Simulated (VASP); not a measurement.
# As (R-3m) in VASP: a series of runs

As is run at these levels: PBE+D3(BJ), PBE+D4; tasks: single point.

All numbers are computed with VASP 6.6.1; they aren't measurements. Logs are shortened: lines on timing, memory, paths and dates and some standing lists are left out, and cuts for length are marked.

## 1. The cell of the first run

The structure is trigonal, space group R-3m (No. 166). Conventional cell: a = 3.789 Å, b = 3.789 Å, c = 10.096 Å, α = 90.00°, β = 90.00°, γ = 120.00°. As (site symmetry 3m) has 6 As at 2.53 to 3.02 Å within 3.3 Å.

## 2. Single point, PBE+D3(BJ)

Input file INCAR:

```
SYSTEM = As
  ALGO = Normal
  EDIFF = 1E-7
  ENCUT = 520
  GGA = PE
  ISIF = 2
  ISMEAR = -1
  IVDW = 12
  LASPH = .True.
  LCHARG = .False.
  LREAL = .False.
  LWAVE = .False.
  NBANDS = 12
  NELM = 80
  PREC = Accurate
  SIGMA = 0.02
```

Input file KPOINTS:

```
k-points
0
Gamma
  8 8 8
  0 0 0
```

Input file POSCAR:

```
As
1.0
    1.8944516603      1.0937621760      3.3654717488
   -1.8944516603      1.0937621760      3.3654717488
    0.0000000000     -2.1875243521      3.3654717488
As
2
Direct
    0.7700882050      0.7700882050      0.7700882050
    0.2299117950      0.2299117950      0.2299117950
```

Potentials or basis: VASP PAW PBE potentials, release 64 (As).

On the command line:

```
$ cat potpaw_PBE.64/As/POTCAR > POTCAR
$ mpirun -np 1 vasp_std > vasp.out
```

OUTCAR:

```text
SYSTEM = As
   EDIFF = 1E-7
   ENCUT = 520
   GGA = PE
   ISIF = 2
   ISMEAR = -1
   IVDW = 12
   LASPH = .True.
   LREAL = .False.
   NELM = 80
   PREC = Accurate
 IVDW          = 12

 ion  position               nearest neighbor table
   1  0.770  0.770  0.770-   2 2.53   2 2.53   2 2.53
   2  0.230  0.230  0.230-   1 2.53   1 2.53   1 2.53

  LATTYP: Found a trigonal (rhomboedric) cell.
 ALAT       =     4.0139335922
 COS(alpha) =     0.5544907910

  Lattice vectors:

 A1 = (   1.8944516603,   1.0937621760,   3.3654717488)
 A2 = (  -1.8944516603,   1.0937621760,   3.3654717488)
 A3 = (   0.0000000000,  -2.1875243521,   3.3654717488)

Analysis of symmetry for initial positions (statically):
=====================================================================
 Subroutine PRICEL returns:
 Original cell was already a primitive cell.

 Routine SETGRP: Setting up the symmetry group for a
 trigonal (rhombohedral) supercell.

 Subroutine GETGRP returns: Found 12 space group operations
 (whereof 12 operations were pure point group operations)
 out of a pool of 12 trial point group operations.

The static configuration has the point symmetry D_3d.

Analysis of symmetry for dynamics (positions and initial velocities):
=====================================================================
 Subroutine PRICEL returns:
 Original cell was already a primitive cell.

 Routine SETGRP: Setting up the symmetry group for a
 trigonal (rhombohedral) supercell.

 Subroutine GETGRP returns: Found 12 space group operations
 (whereof 12 operations were pure point group operations)
 out of a pool of 12 trial point group operations.

The dynamic configuration has the point symmetry D_3d.

 Subroutine INISYM returns: Found 12 space group operations
 (whereof 12 operations are pure point group operations),
 and found     1 'primitive' translations

----------------------------------------------------------------------------------------

                                     Primitive cell

  volume of cell :      41.8412

  direct lattice vectors                    reciprocal lattice vectors
     1.894451660  1.093762176  3.365471749     0.263928613  0.152379256  0.099045055
    -1.894451660  1.093762176  3.365471749    -0.263928613  0.152379256  0.099045055
     0.000000000 -2.187524352  3.365471749     0.000000000 -0.304758512  0.099045055

  length of vectors
     4.013933592  4.013933592  4.013933592     0.320449175  0.320449175  0.320449175

  position of ions in fractional coordinates (direct lattice)
     0.770088205  0.770088205  0.770088205
     0.229911795  0.229911795  0.229911795

  ion indices of the primitive-cell ions
   primitive index   ion index
                 1           1
                 2           2

----------------------------------------------------------------------------------------

 KPOINTS: k-points

Automatic generation of k-mesh.
 Grid dimensions read from file:
 generate k-points for:    8    8    8

 Generating k-lattice:

  Cartesian coordinates                     Fractional coordinates (reciprocal lattice)
     0.032991077  0.019047407  0.012380632     0.125000000  0.000000000  0.000000000
    -0.032991077  0.019047407  0.012380632     0.000000000  0.125000000  0.000000000
     0.000000000 -0.038094814  0.012380632     0.000000000  0.000000000  0.125000000

  Length of vectors
     0.040056147  0.040056147  0.040056147

  Shift w.r.t. Gamma in fractional coordinates (k-lattice)
     0.000000000  0.000000000  0.000000000

 Subroutine IBZKPT returns following result:
 ===========================================

 Found     65 irreducible k-points:

 Following reciprocal coordinates:
            Coordinates               Weight
  0.000000  0.000000  0.000000      1.000000
  0.125000  0.000000  0.000000      6.000000
  0.250000  0.000000  0.000000      6.000000
  0.375000  0.000000  0.000000      6.000000
  0.500000  0.000000  0.000000      3.000000
  0.125000  0.125000  0.000000      6.000000
[... 16 lines left out ...]
  0.250000  0.125000  0.125000      6.000000
  0.375000  0.125000  0.125000      6.000000
 [... further k-points ...]
   k-points           NKPTS =     65   k-points in BZ     NKDIM =     65   number of bands    NBANDS=     12
   number of dos      NEDOS =    301   number of ions     NIONS =      2
   total plane-waves  NPLWV =  27000
   dimension x,y,z NGX =    30 NGY =   30 NGZ =   30
   dimension x,y,z NGXF=    60 NGYF=   60 NGZF=   60
   ions per type =               2
   NGX,Y,Z   is equivalent  to a cutoff of  12.43, 12.43, 12.43 a.u.
   NGXF,Y,Z  is equivalent  to a cutoff of  24.85, 24.85, 24.85 a.u.
 SYSTEM =  As
   PREC   = accura    normal or accurate (medium, high low for compatibility)
   ISTART =      0    job   : 0-new  1-cont  2-samecut
   ICHARG =      2    charge: 1-file 2-atom 10-const
   ISPIN  =      1    spin polarized calculation?
   LNONCOLLINEAR =      F non collinear calculations
   LSORBIT =      F    spin-orbit coupling
   LASPH  =      T    aspherical Exc in radial PAW
   ENCUT  =  520.0 eV  38.22 Ry    6.18 a.u.   7.46  7.46  7.46*2*pi/ulx,y,z
   NELM   =     80;   NELMIN=  2; NELMDL= -5     # of ELM steps
   EDIFF  = 0.1E-06   stopping-criterion for ELM
   LREAL  =      F    real-space projection
   EDIFFG = 0.1E-05   stopping-criterion for IOM
   NSW    =      0    number of steps for IOM
   IBRION =     -1    ionic relax: 0-MD 1-quasi-New 2-CG
   NFREE  =      0    steps in history (QN), initial steepest desc. (CG)
   ISIF   =      2    stress and relaxation
   ISYM   =      2    0-nonsym 1-usesym 2-fastsym
   POTIM  = 0.5000    time-step for ionic-motion
   TEBEG  =    0.0;   TEEND  =   0.0 temperature during run
   PSTRESS=    0.0 pullay stress
   NELECT =      10.0000    total number of electrons
   NUPDOWN=      -1.0000    fix difference up-down
   EMIN   =  10.00;   EMAX   =-10.00  energy-range for DOS
   EFERMI =   0.00;   METHOD = LEGACY
   ISMEAR =    -1;   SIGMA  =   0.02  broadening in eV -4-tet -1-fermi 0-gaus
   EFERMI_NEDOS =   21; number of points for ismear=-14 and -15
   IALGO  =     38    algorithm
   IMIX   =      4    mixing-type and parameters
     AMIX     =   0.40;   BMIX     =  1.00
     AMIX_MAG =   1.60;   BMIX_MAG =  1.00
  volume/ion in A,a.u.               =      20.92       141.18
  Fermi-wavevector in a.u.,A,eV,Ry     =   1.015953  1.919873 14.043396  1.032161
  Thomas-Fermi vector in A             =   2.149269
   LORBIT       =      0    0 simple, 1 ext, 2 COOP (PROOUT), +10 PAW based schemes
   GGA     = PE    functional components
   LHFCALC =     F    Hartree Fock is set to
   AEXX    =    0.0000 exact exchange contribution
   IVDW    =    12    specifies the selected vdW correction
   LEPSILON=     F    determine dielectric tensor
   LRPA    =     F    only Hartree local field effects (RPA)
 non-spin polarized calculation
  energy-cutoff  :      520.00
  volume of cell :       41.84
 maximum number of plane-waves:      1141
 NGX is ok and might be reduce to    30

 number of electron      10.0000000 magnetization

 Free energy of the ion-electron system (eV)
  ---------------------------------------------------
  ext. energy  EPLUGINS =         0.00000000
  ---------------------------------------------------
  free energy    TOTEN  =        -9.32191424 eV

  energy without entropy =       -9.32135812  energy(sigma->0) =       -9.32163618

 E-fermi :   5.8631     XC(G=0): -10.1227

 val. band max:        5.8567075830   @ k =   0.3750   0.1250   0.1250
 cond. band min:       5.9296515121   @ k =   0.3750   0.1250   0.1250
 fundamental gap:      0.0729439291
 Fermi energy:         5.8631105988

 k-point     1 :       0.0000    0.0000    0.0000
  band No.  band energies     occupation
      1      -9.3930      2.00000
      2       0.1583      2.00000
      3       3.3839      2.00000
      4       3.6318      2.00000
      5       3.6318      2.00000
      6       7.8075      0.00000
      7       8.8492      0.00000
      8       8.8492      0.00000
      9      12.2267      0.00000
     10      12.2267      0.00000
     11      12.6696      0.00000
     12      14.2626      0.00000

 k-point     2 :       0.1250    0.0000    0.0000
  band No.  band energies     occupation
      1      -9.1825      2.00000
      2      -0.6768      2.00000
      3       3.3695      2.00000
      4       3.5329      2.00000
      5       3.8735      2.00000
      6       7.8736      0.00000
      7       8.4255      0.00000
      8       8.5089      0.00000
      9      11.4532      0.00000
     10      12.1463      0.00000
     11      12.2166      0.00000
     12      15.5728      0.00000

 k-point     3 :       0.2500    0.0000    0.0000
  band No.  band energies     occupation
      1      -8.5579      2.00000
      2      -2.4071      2.00000
      3       3.2567      2.00000
      4       3.3332      2.00000
      5       4.3799      2.00000
      6       7.1491      0.00000
      7       7.5327      0.00000
      8       7.6704      0.00000
      9      11.8744      0.00000
     10      12.5414      0.00000
     11      13.2537      0.00000
     12      18.1406      0.00000
[... 286 lines left out ...]
 k-point    23 :       0.2500    0.1250    0.1250
  band No.  band energies     occupation
      1      -8.9180      2.00000
      2      -1.6173      2.00000
      3       2.4118      2.00000
      4       3.8902      2.00000
      5       5.0814      2.00000
      6       7.0918      0.00000
      7       7.3486      0.00000
      8       9.1130      0.00000
      9      11.8593      0.00000
     10      12.3207      0.00000
     11      13.3540      0.00000
     12      15.0881      0.00000

 k-point    24 :       0.3750    0.1250    0.1250
  band No.  band energies     occupation
      1      -8.2022      2.00000
      2      -3.0236      2.00000
      3       1.6455      2.00000
      4       3.6456      2.00000
      5       5.8567      1.15872
      6       5.9297      0.06931
      7       6.8559      0.00000
      8       9.3568      0.00000
      9      11.9192      0.00000
     10      13.2576      0.00000
     11      14.6909      0.00000
     12      16.9531      0.00000

 [... further k-points ...]

------------------------ aborting loop because EDIFF is reached ----------------------------------------

 Edisp (eV)   -0.86509

 E8    (eV) :    -0.3665

  FORCE on cell =-STRESS in cart. coord.  units (eV):
  Direction    XX          YY          ZZ          XY          YZ          ZX
  --------------------------------------------------------------------------------------
  -------------------------------------------------------------------------------------
  Total       0.08723     0.08723     0.04513     0.00000    -0.00000     0.00000
  in kB       3.34002     3.34002     1.72799     0.00000    -0.00000     0.00000
  external pressure =        2.80 kB  Pullay stress =        0.00 kB

 VOLUME and BASIS-vectors are now :
 -----------------------------------------------------------------------------
  energy-cutoff  :      520.00
  volume of cell :       41.84
      direct lattice vectors                 reciprocal lattice vectors
     1.894451660  1.093762176  3.365471749     0.263928613  0.152379256  0.099045055
    -1.894451660  1.093762176  3.365471749    -0.263928613  0.152379256  0.099045055
     0.000000000 -2.187524352  3.365471749     0.000000000 -0.304758512  0.099045055

 POSITION                                       TOTAL-FORCE (eV/Angst)
 -----------------------------------------------------------------------------------
      0.00000     -0.00000      7.77513         0.000000      0.000000     -0.048656
      0.00000     -0.00000      2.32128         0.000000     -0.000000      0.048656
 -----------------------------------------------------------------------------------
    total drift:                               -0.000000     -0.000000      0.000000

  FREE ENERGIE OF THE ION-ELECTRON SYSTEM (eV)
  ---------------------------------------------------
  free  energy   TOTEN  =       -10.1870014240 eV

  energy  without entropy=      -10.1864453050  energy(sigma->0) =      -10.18672336
```

Run time: 40 s. Hardware: 1 thread of Intel Xeon Platinum 8488C (Sapphire Rapids), shared host; peak memory 0.18 GiB.

What came out:

* Free energy: -10.1870 eV
* Pressure: 0.3 GPa
* Largest force: 0.049 eV/Å
* Band gap on the k mesh: zero (bands 5 and 6 overlap by 0.42 eV)
* Dispersion energy per atom: -0.433 eV

Forces in eV/Å, atoms in the order of the input:
```
As   0.000  0.000 -0.049
As   0.000  0.000  0.049
```

Stress tensor (GPa, compression positive):
```
0.33 0.00 0.00
0.00 0.33 0.00
0.00 0.00 0.17
```

## 3. Single point, PBE+D4

Input file INCAR:

```
SYSTEM = As
PREC = Accurate
ENCUT = 520
EDIFF = 1E-7
ISMEAR = -1
SIGMA = 0.02
LREAL = .False.
LASPH = .True.
NELM = 60
ALGO = Normal
ISIF = 2
LWAVE = .False.
LCHARG = .False.
GGA = PE
IVDW = 13
NBANDS = 12
```

Input file KPOINTS:

```
regular mesh
0
Gamma
  8 8 8
  0 0 0
```

POSCAR is that of step 2.

Potentials or basis: VASP PAW PBE potentials, release 64 (As).

On the command line:

```
$ cat potpaw_PBE.64/As/POTCAR > POTCAR
$ mpirun -np 1 vasp_std > vasp.out
```

OUTCAR:

```text
SYSTEM = As
   PREC = Accurate
   ENCUT = 520
   EDIFF = 1E-7
   ISMEAR = -1
   LREAL = .False.
   LASPH = .True.
   NELM = 60
   ISIF = 2
   GGA = PE
   IVDW = 13

 ion  position               nearest neighbor table
   1  0.770  0.770  0.770-   2 2.53   2 2.53   2 2.53
   2  0.230  0.230  0.230-   1 2.53   1 2.53   1 2.53

  LATTYP: Found a trigonal (rhomboedric) cell.
 ALAT       =     4.0139335922
 COS(alpha) =     0.5544907910

  Lattice vectors:

 A1 = (   1.8944516603,   1.0937621760,   3.3654717488)
 A2 = (  -1.8944516603,   1.0937621760,   3.3654717488)
 A3 = (   0.0000000000,  -2.1875243521,   3.3654717488)

Analysis of symmetry for initial positions (statically):
=====================================================================
 Subroutine PRICEL returns:
 Original cell was already a primitive cell.

 Routine SETGRP: Setting up the symmetry group for a
 trigonal (rhombohedral) supercell.

 Subroutine GETGRP returns: Found 12 space group operations
 (whereof 12 operations were pure point group operations)
 out of a pool of 12 trial point group operations.

The static configuration has the point symmetry D_3d.

Analysis of symmetry for dynamics (positions and initial velocities):
=====================================================================
 Subroutine PRICEL returns:
 Original cell was already a primitive cell.

 Routine SETGRP: Setting up the symmetry group for a
 trigonal (rhombohedral) supercell.

 Subroutine GETGRP returns: Found 12 space group operations
 (whereof 12 operations were pure point group operations)
 out of a pool of 12 trial point group operations.

The dynamic configuration has the point symmetry D_3d.

 Subroutine INISYM returns: Found 12 space group operations
 (whereof 12 operations are pure point group operations),
 and found     1 'primitive' translations

----------------------------------------------------------------------------------------

                                     Primitive cell

  volume of cell :      41.8412

[... 118 lines left out ...]
   LRPA    =     F    only Hartree local field effects (RPA)
 non-spin polarized calculation
  energy-cutoff  :      520.00
  volume of cell :       41.84
 maximum number of plane-waves:      1141
 NGX is ok and might be reduce to    30

 number of electron      10.0000000 magnetization

 Free energy of the ion-electron system (eV)
  ---------------------------------------------------
  ext. energy  EPLUGINS =         0.00000000
  ---------------------------------------------------
  free energy    TOTEN  =        -9.32191424 eV

  energy without entropy =       -9.32135812  energy(sigma->0) =       -9.32163618

 E-fermi :   5.8631     XC(G=0): -10.1227

 val. band max:        5.8567075830   @ k =   0.3750   0.1250   0.1250
 cond. band min:       5.9296515121   @ k =   0.3750   0.1250   0.1250
 fundamental gap:      0.0729439291
 Fermi energy:         5.8631105988

 k-point     1 :       0.0000    0.0000    0.0000
  band No.  band energies     occupation
      1      -9.3930      2.00000
      2       0.1583      2.00000
      3       3.3839      2.00000
      4       3.6318      2.00000
      5       3.6318      2.00000
      6       7.8075      0.00000
      7       8.8492      0.00000
      8       8.8492      0.00000
      9      12.2267      0.00000
     10      12.2267      0.00000
     11      12.6696      0.00000
     12      14.2626      0.00000
[... 331 lines left out ...]
 k-point    24 :       0.3750    0.1250    0.1250
  band No.  band energies     occupation
      1      -8.2022      2.00000
      2      -3.0236      2.00000
      3       1.6455      2.00000
      4       3.6456      2.00000
      5       5.8567      1.15872
      6       5.9297      0.06931
      7       6.8559      0.00000
      8       9.3568      0.00000
      9      11.9192      0.00000
     10      13.2576      0.00000
     11      14.6909      0.00000
     12      16.9531      0.00000

 [... further k-points ...]

------------------------ aborting loop because EDIFF is reached ----------------------------------------

  DFT-D4 for vdW energy calculation

  Edisp (eV):   -0.92798

  FORCE on cell =-STRESS in cart. coord.  units (eV):
  Direction    XX          YY          ZZ          XY          YZ          ZX
  --------------------------------------------------------------------------------------
  -------------------------------------------------------------------------------------
  Total       0.09312     0.09312     0.04961    -0.00000    -0.00000     0.00000
  in kB       3.56571     3.56571     1.89978    -0.00000    -0.00000     0.00000
  external pressure =        3.01 kB  Pullay stress =        0.00 kB

 VOLUME and BASIS-vectors are now :
 -----------------------------------------------------------------------------
  energy-cutoff  :      520.00
  volume of cell :       41.84
      direct lattice vectors                 reciprocal lattice vectors
     1.894451660  1.093762176  3.365471749     0.263928613  0.152379256  0.099045055
    -1.894451660  1.093762176  3.365471749    -0.263928613  0.152379256  0.099045055
     0.000000000 -2.187524352  3.365471749     0.000000000 -0.304758512  0.099045055

 POSITION                                       TOTAL-FORCE (eV/Angst)
 -----------------------------------------------------------------------------------
      0.00000     -0.00000      7.77513         0.000000      0.000000     -0.044264
      0.00000     -0.00000      2.32128         0.000000     -0.000000      0.044264
 -----------------------------------------------------------------------------------
    total drift:                               -0.000000     -0.000000      0.000000

  FREE ENERGIE OF THE ION-ELECTRON SYSTEM (eV)
  ---------------------------------------------------
  free  energy   TOTEN  =       -10.2498894596 eV

  energy  without entropy=      -10.2493333406  energy(sigma->0) =      -10.24961140
```

Run time: 50 s. Hardware: 1 thread of Intel Xeon Platinum 8488C (Sapphire Rapids), shared host; peak memory 0.17 GiB.

What came out:

* Free energy: -10.2499 eV
* Pressure: 0.3 GPa
* Largest force: 0.044 eV/Å
* Band gap on the k mesh: zero (bands 5 and 6 overlap by 0.42 eV)
* Dispersion energy per atom: -0.464 eV

Forces in eV/Å, atoms in the order of the input:
```
As   0.000  0.000 -0.044
As   0.000  0.000  0.044
```

Stress tensor (GPa, compression positive):
```
0.36 0.00 0.00
0.00 0.36 0.00
0.00 0.00 0.19
```

The gap in the log of VASP goes by the Fermi energy; the results here count the filled bands.